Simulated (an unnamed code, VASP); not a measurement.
## Al2Ru: VASP beside the unnamed code

```
Al Ru
1.0
     0.00000    3.89203    4.27880
     2.36332    0.00000    4.27880
     2.36332    3.89203    0.00000
Al Ru
4 2
Direct
  0.07890 0.42110 0.07890
  0.42110 0.07890 0.42110
  0.17110 0.82890 0.17110
  0.82890 0.17110 0.82890
  0.75000 0.75000 0.75000
  0.50000 0.50000 0.50000
```

Change from the starting cell: volume 13.119 Å^3 an atom, stretch along a over the lengths across it, relative to the relaxed cell 1.0306.

Alike in both runs: task single point; functional LDA; k mesh 10 × 10 × 10; occupations gaussian, width 0.03 eV; no spin polarisation.

|  | VASP | unnamed code |
| --- | --- | --- |
| version | VASP 6.6.1 | unnamed code |
| potentials or method | VASP PAW LDA potentials, release 64 (Al, Ru_pv) | scalar-relativistic, plane waves, PAW |
| plane-wave cutoff (eV) | 520 | 420 |
| valence electrons in the cell | 40 | 44 |

VASP gave:

* gap on the k mesh at the Fermi level (eV): 0.24
* least direct gap on the mesh (eV): 1.27
* pressure (GPa): 4.6
* traceless stress, the component that is largest in VASP (GPa): -6.02
* rms of the force components (eV/Å): 0.041

**Question.** Which values does the unnamed code return?

**Answer.** gap on the k mesh at the Fermi level (eV): 0.25; least direct gap on the mesh (eV): 1.27; pressure (GPa): 4.0; traceless stress, the component that is largest in VASP (GPa): -6.02; rms of the force components (eV/Å): 0.045.

The unnamed code warns that its potentials were made for another functional, while VASP's fit it. LDA's correlation is that of Perdew and Zunger in VASP and of Perdew and Wang (1992) in the unnamed code. Atom by atom the forces differ by 0.004 eV/Å (rms over components). VASP's potentials hold 40 valence electrons a cell and the unnamed code's 44, so a difference there can come from the potentials and not from the codes.

Run times:

- unnamed code: 11 s of wall time on 4 threads of an Arm Neoverse N1, started by `dft run input.yaml --threads 4 --pin off --max-ram 8192MiB --backend cpu --events-out ev --progress --plain --runs-dir out`.

Each time is that of a single run on a host shared with other jobs, which can slow it. A run may also have computed things that aren't shown. The unnamed code was a development build. These times show the scale of the cost.
